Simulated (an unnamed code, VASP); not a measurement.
One calculation of MgO2, two programs

POSCAR

```
MgO2
1.0
    1.6047610160      0.9265092046      3.4415691918
   -1.6047610160      0.9265092046      3.4415691918
    0.0000000000     -1.8530184092      3.4415691918
Mg O
1 2
Direct
    0.0000000000      0.0000000000      0.0000000000
    0.4287860000      0.4287860000      0.4287860000
    0.5712140000      0.5712140000      0.5712140000
```

Contents of INCAR.step1:

```
PREC = Accurate
ENCUT = 920
ISMEAR = 0
SIGMA = 0.05
LREAL = False
LASPH = True
NELM = 120
NBANDS = 18
GGA = PE
ALGO = Normal
EDIFF = 1E-5
LWAVE = True
LCHARG = False
GGA_COMPAT = False
```

INCAR.step2

```
PREC = Accurate
ENCUT = 920
EDIFF = 1E-6
ISMEAR = 0
SIGMA = 0.05
LREAL = False
LASPH = True
NELM = 120
ALGO = Normal
ISIF = 2
LWAVE = False
LCHARG = False
METAGGA = R2SCAN
LMIXTAU = True
NBANDS = 18
ISTART = 1
GGA_COMPAT = False
```

KPOINTS

```
regular mesh
0
Gamma
  12 12 12
```

Input for the unnamed code:

```yaml
crystal:
  lattice:
    - [1.604761016, 0.9265092046, 3.4415691918]
    - [-1.604761016, 0.9265092046, 3.4415691918]
    - [0.0, -1.8530184092, 3.4415691918]
  atoms:
    - { symbol: Mg, position: [0.0, 0.0, 0.0] }
    - { symbol: O, position: [0.428786, 0.428786, 0.428786] }
    - { symbol: O, position: [0.571214, 0.571214, 0.571214] }
basis:
  ecutwfc: 500
kpoints:
  mp_grid: { grid: [12, 12, 12] }
hamiltonian:
  xc: r2scan
scf:
  occupations: { method: gaussian, width: 0.05 }
output:
  forces: true
  stress: true
  eigenvalues: true
```

Change from the starting cell: strain +0.000 along x and y, -0.015 along z, atoms carried along.

Alike in both runs: task single point; functional r2SCAN; k mesh 12 × 12 × 12; occupations gaussian, width 0.05 eV; no spin polarisation.

```csv
,VASP,unnamed code
version,VASP 6.6.1,unnamed code
potentials or method,"VASP PAW PBE potentials, release 64 (Mg_sv, O)","scalar-relativistic, plane waves, PAW"
plane-wave cutoff (eV),920,500
valence electrons in the cell,22,22
```

```tsv
	VASP	unnamed code	unnamed code less VASP
gap on the k mesh at the Fermi level (eV)	3.26	3.28	+0.021
least direct gap on the mesh (eV)	3.26	3.28	+0.021
pressure (GPa)	-1.8	-2.6	-0.81
traceless stress, the component that is largest in VASP (GPa)	5.14	3.99	-1.150
rms of the force components (eV/Å)	0.198	0.099	-0.0992
```

VASP's potentials were made for PBE, not for r2SCAN. Atom by atom the forces differ by 0.099 eV/Å (rms over components). With one functional, cell and mesh, what is left measures potentials, basis and numerics.

Run times:

- unnamed code: 5.7 s of wall time on 1 thread of an Intel Xeon 6975P-C (Granite Rapids), started by `dft run input.yaml --threads 1 --pin off --max-ram 2560MiB --backend cpu --events-out ev --progress --plain --runs-dir out`.

Each time is that of a single run on a host shared with other jobs, which can slow it. A time includes anything else that the run computed. The unnamed code was a development build.
